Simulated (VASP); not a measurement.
# Zr2NbTe4 (P4/mmm) in VASP: single point with PBE

Aim: the single point of Zr2NbTe4 with PBE.

Everything below comes from runs of VASP 6.6.1. Logs are shortened: lines on timing, memory, paths and dates and some standing lists are left out, and cuts for length are marked.

**1. The cell of the first run**

Symmetry: P4/mmm, No. 123, tetragonal system. Conventional cell: a = 6.041 Å, b = 6.041 Å, c = 5.623 Å, α = 90.00°, β = 90.00°, γ = 90.00°. Zr (site symmetry mmm) has 4 Te at 2.81 to 3.02 Å and 2 Nb at 3.02 Å within 3.7 Å. Nb (site symmetry 4/mmm) has 2 Te at 2.81 Å and 4 Zr at 3.02 Å within 3.7 Å. Within 3.7 Å of Te (site symmetry mmm) lie 2 Zr at 2.81 Å and 2 Te at 3.02 Å. Within 4.3 Å of Te (site symmetry 4/mmm) lie 4 Zr at 3.02 Å and 8 Te at 4.13 Å and 4 Nb at 4.27 Å. Within 3.7 Å of Te (site symmetry 4/mmm) lie 2 Nb at 2.81 Å and 4 Te at 3.02 Å.

The cell was generated, and may not be a known phase.

**2. Single point, PBE**

INCAR reads:

```
  ALGO = Normal
  EDIFF = 1E-6
  ENCUT = 500
  GGA = PE
  GGA_COMPAT = False
  ISIF = 2
  ISMEAR = 0
  LASPH = True
  LCHARG = False
  LREAL = False
  LWAVE = False
  NBANDS = 40
  NELM = 120
  PREC = Accurate
  SIGMA = 0.2
```

KPOINTS reads:

```
k-points
0
Gamma
  3 3 2
```

POSCAR reads:

```
Zr2NbTe4
1.0
    6.0414447639      0.0000000000      0.0000000000
    0.0000000000      6.0414447639      0.0000000000
    0.0000000000      0.0000000000      5.6230570010
Zr Nb Te
2 1 4
Direct
    0.0000000000      0.5000000000      0.0000000000
    0.5000000000      0.0000000000      0.0000000000
    0.5000000000      0.5000000000      0.0000000000
    0.0000000000      0.5000000000      0.5000000000
    0.5000000000      0.0000000000      0.5000000000
    0.0000000000      0.0000000000      0.0000000000
    0.5000000000      0.5000000000      0.5000000000
```

Potentials or basis: VASP PAW PBE potentials, release 64 (Zr_sv, Nb_sv, Te).

Launch:

```bash
$ cat potpaw_PBE.64/Zr_sv/POTCAR potpaw_PBE.64/Nb_sv/POTCAR potpaw_PBE.64/Te/POTCAR > POTCAR
$ mpirun -np 1 vasp_std > vasp.out
```

OUTCAR:

```text
EDIFF = 1E-6
   ENCUT = 500
   GGA = PE
   ISIF = 2
   ISMEAR = 0
   LASPH = True
   LREAL = False
   NELM = 120
   PREC = Accurate

 ion  position               nearest neighbor table
   1  0.000  0.500  0.000-   4 2.81   4 2.81   6 3.02   3 3.02   6 3.02   3 3.02
   2  0.500  0.000  0.000-   5 2.81   5 2.81   6 3.02   3 3.02   3 3.02   6 3.02
   3  0.500  0.500  0.000-   7 2.81   7 2.81   1 3.02   2 3.02   2 3.02   1 3.02
   4  0.000  0.500  0.500-   1 2.81   1 2.81   7 3.02   7 3.02
   5  0.500  0.000  0.500-   2 2.81   2 2.81   7 3.02   7 3.02
   6  0.000  0.000  0.000-   1 3.02   2 3.02   1 3.02   2 3.02
   7  0.500  0.500  0.500-   3 2.81   3 2.81   5 3.02   4 3.02   5 3.02   4 3.02

  LATTYP: Found a simple tetragonal cell.
 ALAT       =     6.0414447639
 C/A-ratio  =     0.9307470681

  Lattice vectors:

 A1 = (   6.0414447639,   0.0000000000,   0.0000000000)
 A2 = (   0.0000000000,   6.0414447639,   0.0000000000)
 A3 = (   0.0000000000,   0.0000000000,   5.6230570010)

Analysis of symmetry for initial positions (statically):
=====================================================================
 Subroutine PRICEL returns:
 Original cell was already a primitive cell.

 Routine SETGRP: Setting up the symmetry group for a
 simple tetragonal supercell.

 Subroutine GETGRP returns: Found 16 space group operations
 (whereof 16 operations were pure point group operations)
 out of a pool of 16 trial point group operations.

The static configuration has the point symmetry D_4h.

Analysis of symmetry for dynamics (positions and initial velocities):
=====================================================================
 Subroutine PRICEL returns:
 Original cell was already a primitive cell.

 Routine SETGRP: Setting up the symmetry group for a
 simple tetragonal supercell.

 Subroutine GETGRP returns: Found 16 space group operations
 (whereof 16 operations were pure point group operations)
 out of a pool of 16 trial point group operations.

The dynamic configuration has the point symmetry D_4h.

 Subroutine INISYM returns: Found 16 space group operations
 (whereof 16 operations are pure point group operations),
 and found     1 'primitive' translations

----------------------------------------------------------------------------------------

                                     Primitive cell

  volume of cell :     205.2363

  direct lattice vectors                    reciprocal lattice vectors
     6.041444764  0.000000000  0.000000000     0.165523321  0.000000000  0.000000000
     0.000000000  6.041444764  0.000000000     0.000000000  0.165523321  0.000000000
     0.000000000  0.000000000  5.623057001     0.000000000  0.000000000  0.177839207

  length of vectors
     6.041444764  6.041444764  5.623057001     0.165523321  0.165523321  0.177839207

  position of ions in fractional coordinates (direct lattice)
     0.000000000  0.500000000  0.000000000
     0.500000000  0.000000000  0.000000000
     0.500000000  0.500000000  0.000000000
     0.000000000  0.500000000  0.500000000
     0.500000000  0.000000000  0.500000000
     0.000000000  0.000000000  0.000000000
     0.500000000  0.500000000  0.500000000

  ion indices of the primitive-cell ions
   primitive index   ion index
                 1           1
                 2           2
                 3           3
                 4           4
                 5           5
                 6           6
                 7           7

----------------------------------------------------------------------------------------

 KPOINTS: k-points

Automatic generation of k-mesh.
 Grid dimensions read from file:
 generate k-points for:    3    3    2

 Generating k-lattice:

  Cartesian coordinates                     Fractional coordinates (reciprocal lattice)
     0.055174440  0.000000000  0.000000000     0.333333333  0.000000000  0.000000000
     0.000000000  0.055174440  0.000000000     0.000000000  0.333333333  0.000000000
     0.000000000  0.000000000  0.088919604     0.000000000  0.000000000  0.500000000

  Length of vectors
     0.055174440  0.055174440  0.088919604

  Shift w.r.t. Gamma in fractional coordinates (k-lattice)
     0.000000000  0.000000000  0.000000000

 Subroutine IBZKPT returns following result:
 ===========================================

 Found      6 irreducible k-points:

 Following reciprocal coordinates:
            Coordinates               Weight
  0.000000  0.000000  0.000000      1.000000
  0.333333  0.000000  0.000000      4.000000
  0.333333  0.333333  0.000000      4.000000
  0.000000  0.000000  0.500000      1.000000
  0.333333  0.000000  0.500000      4.000000
  0.333333  0.333333  0.500000      4.000000
   k-points           NKPTS =      6   k-points in BZ     NKDIM =      6   number of bands    NBANDS=     40
   number of dos      NEDOS =    301   number of ions     NIONS =      7
   total plane-waves  NPLWV =  96768
   dimension x,y,z NGX =    48 NGY =   48 NGZ =   42
   dimension x,y,z NGXF=    96 NGYF=   96 NGZF=   84
   ions per type =               2   1   4
   NGX,Y,Z   is equivalent  to a cutoff of  13.21, 13.21, 12.42 a.u.
   NGXF,Y,Z  is equivalent  to a cutoff of  26.42, 26.42, 24.83 a.u.
 SYSTEM =  unknown system
   PREC   = accura    normal or accurate (medium, high low for compatibility)
   ISTART =      0    job   : 0-new  1-cont  2-samecut
   ICHARG =      2    charge: 1-file 2-atom 10-const
   ISPIN  =      1    spin polarized calculation?
   LNONCOLLINEAR =      F non collinear calculations
   LSORBIT =      F    spin-orbit coupling
   LASPH  =      T    aspherical Exc in radial PAW
   ENCUT  =  500.0 eV  36.75 Ry    6.06 a.u.  11.01 11.01 10.25*2*pi/ulx,y,z
   NELM   =    120;   NELMIN=  2; NELMDL= -5     # of ELM steps
   EDIFF  = 0.1E-05   stopping-criterion for ELM
   LREAL  =      F    real-space projection
   EDIFFG = 0.1E-04   stopping-criterion for IOM
   NSW    =      0    number of steps for IOM
   IBRION =     -1    ionic relax: 0-MD 1-quasi-New 2-CG
   NFREE  =      0    steps in history (QN), initial steepest desc. (CG)
   ISIF   =      2    stress and relaxation
   ISYM   =      2    0-nonsym 1-usesym 2-fastsym
   POTIM  = 0.5000    time-step for ionic-motion
   TEBEG  =    0.0;   TEEND  =   0.0 temperature during run
   PSTRESS=    0.0 pullay stress
   NELECT =      61.0000    total number of electrons
   NUPDOWN=      -1.0000    fix difference up-down
   EMIN   =  10.00;   EMAX   =-10.00  energy-range for DOS
   EFERMI =   0.00;   METHOD = LEGACY
   ISMEAR =     0;   SIGMA  =   0.20  broadening in eV -4-tet -1-fermi 0-gaus
   EFERMI_NEDOS =   21; number of points for ismear=-14 and -15
   IALGO  =     38    algorithm
   IMIX   =      4    mixing-type and parameters
     AMIX     =   0.40;   BMIX     =  1.00
     AMIX_MAG =   1.60;   BMIX_MAG =  1.00
  volume/ion in A,a.u.               =      29.32       197.86
  Fermi-wavevector in a.u.,A,eV,Ry     =   1.092530  2.064583 16.240213  1.193622
  Thomas-Fermi vector in A             =   2.228797
   LORBIT       =      0    0 simple, 1 ext, 2 COOP (PROOUT), +10 PAW based schemes
   GGA     = PE    functional components
   LHFCALC =     F    Hartree Fock is set to
   AEXX    =    0.0000 exact exchange contribution
   IVDW    =     0    specifies the selected vdW correction
   LEPSILON=     F    determine dielectric tensor
   LRPA    =     F    only Hartree local field effects (RPA)
 non-spin polarized calculation
 Gauss-broadening in eV      SIGMA  =   0.20
  energy-cutoff  :      500.00
  volume of cell :      205.24
 maximum number of plane-waves:      5228
 NGX is ok and might be reduce to    48

 number of electron      61.0000004 magnetization

 Free energy of the ion-electron system (eV)
  ---------------------------------------------------
  ext. energy  EPLUGINS =         0.00000000
  ---------------------------------------------------
  free energy    TOTEN  =       -38.92006118 eV

  energy without entropy =      -38.81454264  energy(sigma->0) =      -38.86730191

 E-fermi :   6.8314     XC(G=0):  -9.7378

 val. band max:        6.8143210469   @ k =   0.3333   0.3333   0.0000
 cond. band min:       6.9522838927   @ k =   0.0000   0.0000   0.5000
 fundamental gap:      0.1379628457
 Fermi energy:         6.8313806234

 k-point     1 :       0.0000    0.0000    0.0000
  band No.  band energies     occupation
      1     -48.0317      2.00000
      2     -42.5616      2.00000
      3     -42.5602      2.00000
      4     -24.3277      2.00000
      5     -24.0442      2.00000
      6     -24.0442      2.00000
[... 32 lines left out ...]
     39       9.3262      0.00000
     40       9.3546      0.00000

 k-point     2 :       0.3333    0.0000    0.0000
  band No.  band energies     occupation
      1     -48.0316      2.00000
      2     -42.5615      2.00000
      3     -42.5607      2.00000
      4     -24.3275      2.00000
      5     -24.0440      2.00000
      6     -24.0265      2.00000
[... 32 lines left out ...]
     39       8.6549      0.00000
     40       9.3255      0.00000

 k-point     3 :       0.3333    0.3333    0.0000
  band No.  band energies     occupation
      1     -48.0316      2.00000
      2     -42.5615      2.00000
      3     -42.5611      2.00000
      4     -24.3273      2.00000
      5     -24.0263      2.00000
      6     -24.0263      2.00000
[... 32 lines left out ...]
     39       8.4936      0.00000
     40       8.6289      0.00000

 k-point     4 :       0.0000    0.0000    0.5000
  band No.  band energies     occupation
      1     -48.0319      2.00000
      2     -42.5619      2.00000
      3     -42.5605      2.00000
      4     -24.3268      2.00000
      5     -24.0439      2.00000
      6     -24.0439      2.00000
[... 32 lines left out ...]
     39       9.1464      0.00000
     40       9.2128      0.00000

 k-point     5 :       0.3333    0.0000    0.5000
  band No.  band energies     occupation
      1     -48.0318      2.00000
      2     -42.5617      2.00000
      3     -42.5610      2.00000
      4     -24.3266      2.00000
      5     -24.0437      2.00000
      6     -24.0263      2.00000
[... 32 lines left out ...]
     39       9.5019      0.00000
     40       9.5096      0.00000

 k-point     6 :       0.3333    0.3333    0.5000
  band No.  band energies     occupation
      1     -48.0317      2.00000
      2     -42.5617      2.00000
      3     -42.5614      2.00000
      4     -24.3264      2.00000
      5     -24.0261      2.00000
      6     -24.0260      2.00000
[... 32 lines left out ...]
     39       9.3068      0.00000
     40       9.3698      0.00000

------------------------ aborting loop because EDIFF is reached ----------------------------------------

  FORCE on cell =-STRESS in cart. coord.  units (eV):
  Direction    XX          YY          ZZ          XY          YZ          ZX
  --------------------------------------------------------------------------------------
  -------------------------------------------------------------------------------------
  Total       -0.0003594     -0.0003594      0.3949069      0.0000000      0.0000000      0.0000000
  in kB       -0.0028055     -0.0028055      3.0828416      0.0000000      0.0000000      0.0000000
  external PRESSURE =       1.0257436 kB  Pullay stress =       0.0000000 kB

 VOLUME and BASIS-vectors are now :
 -----------------------------------------------------------------------------
  energy-cutoff  :      500.00
  volume of cell :      205.24
      direct lattice vectors                 reciprocal lattice vectors
     6.041444764  0.000000000  0.000000000     0.165523321  0.000000000  0.000000000
     0.000000000  6.041444764  0.000000000     0.000000000  0.165523321  0.000000000
     0.000000000  0.000000000  5.623057001     0.000000000  0.000000000  0.177839207

 POSITION                                       TOTAL-FORCE (eV/Angst)
 -----------------------------------------------------------------------------------
      0.00000      3.02072      0.00000         0.000000      0.000000      0.000000
      3.02072      0.00000      0.00000         0.000000      0.000000      0.000000
      3.02072      3.02072      0.00000         0.000000      0.000000      0.000000
      0.00000      3.02072      2.81153         0.000000      0.000000      0.000000
      3.02072      0.00000      2.81153         0.000000      0.000000      0.000000
      0.00000      0.00000      0.00000         0.000000      0.000000      0.000000
      3.02072      3.02072      2.81153         0.000000      0.000000      0.000000
 -----------------------------------------------------------------------------------
    total drift:                                0.000000      0.000000      0.000000

  FREE ENERGIE OF THE ION-ELECTRON SYSTEM (eV)
  ---------------------------------------------------
  free  energy   TOTEN  =       -38.9200611762 eV

  energy  without entropy=      -38.8145426356  energy(sigma->0) =      -38.86730191
```

Wall time 60 s (1 thread of Intel Xeon 8481C, shared host); peak memory 0.31 GiB.

Results:

```
Free energy            : -38.9201 eV
Pressure               : 0.1 GPa
Band gap on the k mesh : zero (an odd number of electrons rules out a gap without spin polarisation)
```

Stress tensor (GPa, compression positive):
```
0.00 0.00 0.00
0.00 0.00 0.00
0.00 0.00 0.31
```

Levels at points of the mesh, in eV from the Fermi level:
| k point | band 29 | band 30 | band 31 | band 32 | band 33 | band 34 |
| --- | --- | --- | --- | --- | --- | --- |
| (0.00, 0.00, 0.00) | -0.57 | -0.57 | -0.06 | 0.52 | 0.52 | 0.96 |
| (0.00, 0.00, 0.50) | -1.40 | 0.12 | 0.12 | 1.15 | 1.72 | 1.72 |

Caveat: the k points lie up to 0.56 Å⁻¹ apart, too coarse for converged energies and pressures of a metal; spin-orbit coupling is left out, which moves the levels of the heavy elements; an odd number of electrons without spin polarisation forces a metal; a magnetic or distorted state may lie lower.

The gap in the log of VASP goes by the Fermi energy; the results here count the filled bands.